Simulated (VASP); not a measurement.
# Ir (Pm-3m) in VASP: single point with PBE+U

Aim: the single point of Ir with PBE+U.

All numbers are computed with VASP 6.6.1; they aren't measurements. Logs are shortened: lines on timing, memory, paths and dates and some standing lists are left out, and cuts for length are marked.

### Step 1. The cell of the first run

It takes space group Pm-3m (No. 221, cubic). The conventional cell has a = 2.482 Å, b = 2.482 Å, c = 2.482 Å, α = 90.00°, β = 90.00°, γ = 90.00°. Ir (site symmetry m-3m) has 6 Ir at 2.48 Å within 3.3 Å.

This isn't the form of Ir at room conditions, which is fcc.

### Step 2. Single point, PBE+U

Contents of INCAR:

```
ALGO = Normal
EDIFF = 1E-6
ENCUT = 500
GGA = PE
GGA_COMPAT = F
ISIF = 2
ISMEAR = -1
LASPH = T
LCHARG = F
LDAU = T
LDAUJ = 0
LDAUL = 2
LDAUPRINT = 1
LDAUTYPE = 2
LDAUU = 6
LMAXMIX = 4
LREAL = F
LWAVE = F
NBANDS = 10
NELM = 200
PREC = Accurate
SIGMA = 0.08
```

Contents of KPOINTS:

```
k-points
0
Gamma
  17 17 17
```

Contents of POSCAR:

```
Ir
1.0
    2.4821866729      0.0000000000      0.0000000000
    0.0000000000      2.4821866729      0.0000000000
    0.0000000000      0.0000000000      2.4821866729
Ir
1
Direct
    0.0000000000      0.0000000000      0.0000000000
```

Potentials or basis: VASP PAW PBE potentials, release 64 (Ir).

Run with:

```console
> cat potpaw_PBE.64/Ir/POTCAR > POTCAR
> mpirun -np 1 vasp_std > vasp.out
```

OUTCAR:

```text
EDIFF = 1E-6
   ENCUT = 500
   GGA = PE
   ISIF = 2
   ISMEAR = -1
   LASPH = T
   LREAL = F
   NELM = 200
   PREC = Accurate

 ion  position               nearest neighbor table
   1  0.000  0.000  0.000-

  LATTYP: Found a simple cubic cell.
 ALAT       =     2.4821866729

  Lattice vectors:

 A1 = (   2.4821866729,   0.0000000000,   0.0000000000)
 A2 = (   0.0000000000,   2.4821866729,   0.0000000000)
 A3 = (   0.0000000000,   0.0000000000,   2.4821866729)

Analysis of symmetry for initial positions (statically):
=====================================================================
 Subroutine PRICEL returns:
 Original cell was already a primitive cell.

 Routine SETGRP: Setting up the symmetry group for a
 simple cubic supercell.

 Subroutine GETGRP returns: Found 48 space group operations
 (whereof 48 operations were pure point group operations)
 out of a pool of 48 trial point group operations.

The static configuration has the point symmetry O_h .

Analysis of symmetry for dynamics (positions and initial velocities):
=====================================================================
 Subroutine PRICEL returns:
 Original cell was already a primitive cell.

 Routine SETGRP: Setting up the symmetry group for a
 simple cubic supercell.

 Subroutine GETGRP returns: Found 48 space group operations
 (whereof 48 operations were pure point group operations)
 out of a pool of 48 trial point group operations.

The dynamic configuration has the point symmetry O_h .

 Subroutine INISYM returns: Found 48 space group operations
 (whereof 48 operations are pure point group operations),
 and found     1 'primitive' translations

----------------------------------------------------------------------------------------

                                     Primitive cell

  volume of cell :      15.2934

  direct lattice vectors                    reciprocal lattice vectors
     2.482186673  0.000000000  0.000000000     0.402870586  0.000000000  0.000000000
     0.000000000  2.482186673  0.000000000     0.000000000  0.402870586  0.000000000
     0.000000000  0.000000000  2.482186673     0.000000000  0.000000000  0.402870586

  length of vectors
     2.482186673  2.482186673  2.482186673     0.402870586  0.402870586  0.402870586

  position of ions in fractional coordinates (direct lattice)
     0.000000000  0.000000000  0.000000000

  ion indices of the primitive-cell ions
   primitive index   ion index
                 1           1

----------------------------------------------------------------------------------------

 KPOINTS: k-points

Automatic generation of k-mesh.
 Grid dimensions read from file:
 generate k-points for:   17   17   17

 Generating k-lattice:

  Cartesian coordinates                     Fractional coordinates (reciprocal lattice)
     0.023698270  0.000000000  0.000000000     0.058823529  0.000000000  0.000000000
     0.000000000  0.023698270  0.000000000     0.000000000  0.058823529  0.000000000
     0.000000000  0.000000000  0.023698270     0.000000000  0.000000000  0.058823529

  Length of vectors
     0.023698270  0.023698270  0.023698270

  Shift w.r.t. Gamma in fractional coordinates (k-lattice)
     0.000000000  0.000000000  0.000000000

 Subroutine IBZKPT returns following result:
 ===========================================
[... 36 lines left out ...]
   NGX,Y,Z   is equivalent  to a cutoff of  12.06, 12.06, 12.06 a.u.
   NGXF,Y,Z  is equivalent  to a cutoff of  24.11, 24.11, 24.11 a.u.
 SYSTEM =  unknown system
   PREC   = accura    normal or accurate (medium, high low for compatibility)
   ISTART =      0    job   : 0-new  1-cont  2-samecut
   ICHARG =      2    charge: 1-file 2-atom 10-const
   ISPIN  =      1    spin polarized calculation?
   LNONCOLLINEAR =      F non collinear calculations
   LSORBIT =      F    spin-orbit coupling
   LASPH  =      T    aspherical Exc in radial PAW
   ENCUT  =  500.0 eV  36.75 Ry    6.06 a.u.   4.53  4.53  4.53*2*pi/ulx,y,z
   NELM   =    200;   NELMIN=  2; NELMDL= -5     # of ELM steps
   EDIFF  = 0.1E-05   stopping-criterion for ELM
   LREAL  =      F    real-space projection
   EDIFFG = 0.1E-04   stopping-criterion for IOM
   NSW    =      0    number of steps for IOM
   IBRION =     -1    ionic relax: 0-MD 1-quasi-New 2-CG
   NFREE  =      0    steps in history (QN), initial steepest desc. (CG)
   ISIF   =      2    stress and relaxation
   ISYM   =      2    0-nonsym 1-usesym 2-fastsym
   POTIM  = 0.5000    time-step for ionic-motion
   TEBEG  =    0.0;   TEEND  =   0.0 temperature during run
   PSTRESS=    0.0 pullay stress
   NELECT =       9.0000    total number of electrons
   NUPDOWN=      -1.0000    fix difference up-down
   EMIN   =  10.00;   EMAX   =-10.00  energy-range for DOS
   EFERMI =   0.00;   METHOD = LEGACY
   ISMEAR =    -1;   SIGMA  =   0.08  broadening in eV -4-tet -1-fermi 0-gaus
   EFERMI_NEDOS =   21; number of points for ismear=-14 and -15
   IALGO  =     38    algorithm
   IMIX   =      4    mixing-type and parameters
     AMIX     =   0.40;   BMIX     =  1.00
     AMIX_MAG =   1.60;   BMIX_MAG =  1.00
  volume/ion in A,a.u.               =      15.29       103.20
  Fermi-wavevector in a.u.,A,eV,Ry     =   1.371896  2.592508 25.607511  1.882099
  Thomas-Fermi vector in A             =   2.497552
   LORBIT       =      0    0 simple, 1 ext, 2 COOP (PROOUT), +10 PAW based schemes
 LDA+U is selected, type is set to LDAUTYPE =  2
   angular momentum for each species LDAUL =     2
   U (eV)           for each species LDAUU =   6.0
   J (eV)           for each species LDAUJ =   0.0
   GGA     = PE    functional components
   LHFCALC =     F    Hartree Fock is set to
   AEXX    =    0.0000 exact exchange contribution
   IVDW    =     0    specifies the selected vdW correction
   LEPSILON=     F    determine dielectric tensor
   LRPA    =     F    only Hartree local field effects (RPA)
 non-spin polarized calculation
  energy-cutoff  :      500.00
  volume of cell :       15.29
 maximum number of plane-waves:       401
 NGX is ok and might be reduce to    18

atom =   1  type =  1  l = 2

 onsite density matrix

spin component  1

  0.8056  0.0000 -0.0000 -0.0000 -0.0000
  0.0000  0.8056  0.0000 -0.0000 -0.0000
 -0.0000  0.0000  0.7863 -0.0000  0.0000
 -0.0000 -0.0000 -0.0000  0.8056 -0.0000
 -0.0000 -0.0000  0.0000 -0.0000  0.7863

spin component  2

  0.8056  0.0000 -0.0000 -0.0000 -0.0000
  0.0000  0.8056  0.0000 -0.0000 -0.0000
 -0.0000  0.0000  0.7863 -0.0000  0.0000
 -0.0000 -0.0000 -0.0000  0.8056 -0.0000
 -0.0000 -0.0000  0.0000 -0.0000  0.7863

 occupancies and eigenvectors

  o =  0.7863  v =  0.0000  0.0000  0.0264  0.0000 -0.9997  0.0000  0.0000  0.0000  0.0000  0.0000      0.0000  0.0000  0.0000  0.0000  0.0000  0.0000  0.0000  0.0000  0.0000  0.0000
  o =  0.7863  v =  0.0000  0.0000  0.0000  0.0000  0.0000  0.0000  0.0000  0.0264  0.0000 -0.9997      0.0000  0.0000  0.0000  0.0000  0.0000  0.0000  0.0000  0.0000  0.0000  0.0000
  o =  0.7863  v =  0.0000 -0.0000 -0.9997 -0.0000 -0.0264  0.0000  0.0000  0.0000  0.0000  0.0000      0.0000  0.0000  0.0000  0.0000  0.0000  0.0000  0.0000  0.0000  0.0000  0.0000
  o =  0.7863  v =  0.0000  0.0000  0.0000  0.0000  0.0000  0.0000 -0.0000 -0.9997 -0.0000 -0.0264      0.0000  0.0000  0.0000  0.0000  0.0000  0.0000  0.0000  0.0000  0.0000  0.0000
  o =  0.8056  v =  0.0000  0.0000  0.0000  0.0000  0.0000  0.0000 -0.0487 -0.0000  0.9988 -0.0000      0.0000  0.0000  0.0000  0.0000  0.0000  0.0000  0.0000  0.0000  0.0000  0.0000
  o =  0.8056  v =  0.0000 -0.0487 -0.0000  0.9988 -0.0000  0.0000  0.0000  0.0000  0.0000  0.0000      0.0000  0.0000  0.0000  0.0000  0.0000  0.0000  0.0000  0.0000  0.0000  0.0000
  o =  0.8056  v =  0.0000  0.9988 -0.0000  0.0487  0.0000  0.0000  0.0000  0.0000  0.0000  0.0000      0.0000  0.0000  0.0000  0.0000  0.0000  0.0000  0.0000  0.0000  0.0000  0.0000
  o =  0.8056  v =  0.0000  0.0000  0.0000  0.0000  0.0000  0.0000  0.9988 -0.0000  0.0487  0.0000      0.0000  0.0000  0.0000  0.0000  0.0000  0.0000  0.0000  0.0000  0.0000  0.0000
  o =  0.8056  v =  1.0000  0.0000  0.0000  0.0000  0.0000  0.0000  0.0000  0.0000  0.0000  0.0000      0.0000  0.0000  0.0000  0.0000  0.0000  0.0000  0.0000  0.0000  0.0000  0.0000
  o =  0.8056  v =  0.0000  0.0000  0.0000  0.0000  0.0000  1.0000  0.0000  0.0000  0.0000  0.0000      0.0000  0.0000  0.0000  0.0000  0.0000  0.0000  0.0000  0.0000  0.0000  0.0000

 number of electron       9.0000001 magnetization

 Free energy of the ion-electron system (eV)
  ---------------------------------------------------
  ext. energy  EPLUGINS =         0.00000000
  ---------------------------------------------------
  free energy    TOTEN  =        -2.16605872 eV

  energy without entropy =       -2.14204292  energy(sigma->0) =       -2.15405082

 E-fermi :   7.5644     XC(G=0): -13.2457

 val. band max:        7.5588322625   @ k =   0.3529   0.1765   0.1176
 cond. band min:       7.5948486076   @ k =   0.3529   0.2353   0.0000
 fundamental gap:      0.0360163451
 Fermi energy:         7.5643907596

 k-point     1 :       0.0000    0.0000    0.0000
  band No.  band energies     occupation
      1      -1.0185      2.00000
      2       0.2638      2.00000
      3       0.2638      2.00000
      4       8.8417      0.00000
      5       8.8417      0.00000
      6       8.8417      0.00000
      7      25.3099      0.00000
      8      25.3099      0.00000
      9      25.3099      0.00000
     10      31.7415      0.00000
[... 287 lines left out ...]
 k-point    24 :       0.4706    0.1176    0.0000
  band No.  band energies     occupation
      1       1.2828      2.00000
      2       2.1114      2.00000
      3       4.0793      2.00000
      4       5.6815      2.00000
      5       8.7076      0.00000
      6       9.0763      0.00000
      7      14.8400      0.00000
      8      25.7790      0.00000
      9      29.0573      0.00000
     10      30.1779      0.00000

 [... further k-points ...]

------------------------ aborting loop because EDIFF is reached ----------------------------------------

  FORCE on cell =-STRESS in cart. coord.  units (eV):
  Direction    XX          YY          ZZ          XY          YZ          ZX
  --------------------------------------------------------------------------------------
  -------------------------------------------------------------------------------------
  Total        0.0035654      0.0035654      0.0035654      0.0000000      0.0000000     -0.0000000
  in kB        0.3735239      0.3735239      0.3735239      0.0000000      0.0000000     -0.0000000
  external PRESSURE =       0.3735239 kB  Pullay stress =       0.0000000 kB

 VOLUME and BASIS-vectors are now :
 -----------------------------------------------------------------------------
  energy-cutoff  :      500.00
  volume of cell :       15.29
      direct lattice vectors                 reciprocal lattice vectors
     2.482186673  0.000000000  0.000000000     0.402870586  0.000000000  0.000000000
     0.000000000  2.482186673  0.000000000     0.000000000  0.402870586  0.000000000
     0.000000000  0.000000000  2.482186673     0.000000000  0.000000000  0.402870586

 POSITION                                       TOTAL-FORCE (eV/Angst)
 -----------------------------------------------------------------------------------
      0.00000      0.00000      0.00000         0.000000      0.000000      0.000000
 -----------------------------------------------------------------------------------
    total drift:                               -0.000000      0.000000      0.000000

  FREE ENERGIE OF THE ION-ELECTRON SYSTEM (eV)
  ---------------------------------------------------
  free  energy   TOTEN  =        -2.1660587233 eV

  energy  without entropy=       -2.1420429190  energy(sigma->0) =       -2.15405082
```

Wall time 27 s (1 thread of Intel Xeon 8481C, shared host); peak memory 0.14 GiB.

Results:

* Free energy: -2.1661 eV
* Pressure: 0.0 GPa
* Band gap on the k mesh: zero (an odd number of electrons rules out a gap without spin polarisation)

Eigenvalues of the final occupation matrices:
```
    site  spin  trace               eigenvalues
site 1 d     1   3.99  0.79 0.79 0.81 0.81 0.81
site 1 d     2   3.99  0.79 0.79 0.81 0.81 0.81
```

Caveat: spin-orbit coupling is left out, which moves the levels of the heavy elements; U without spin polarisation on a metal has little footing; the U is typed as a test and isn't derived for this compound.

The gap in the log of VASP goes by the Fermi energy; the results here count the filled bands.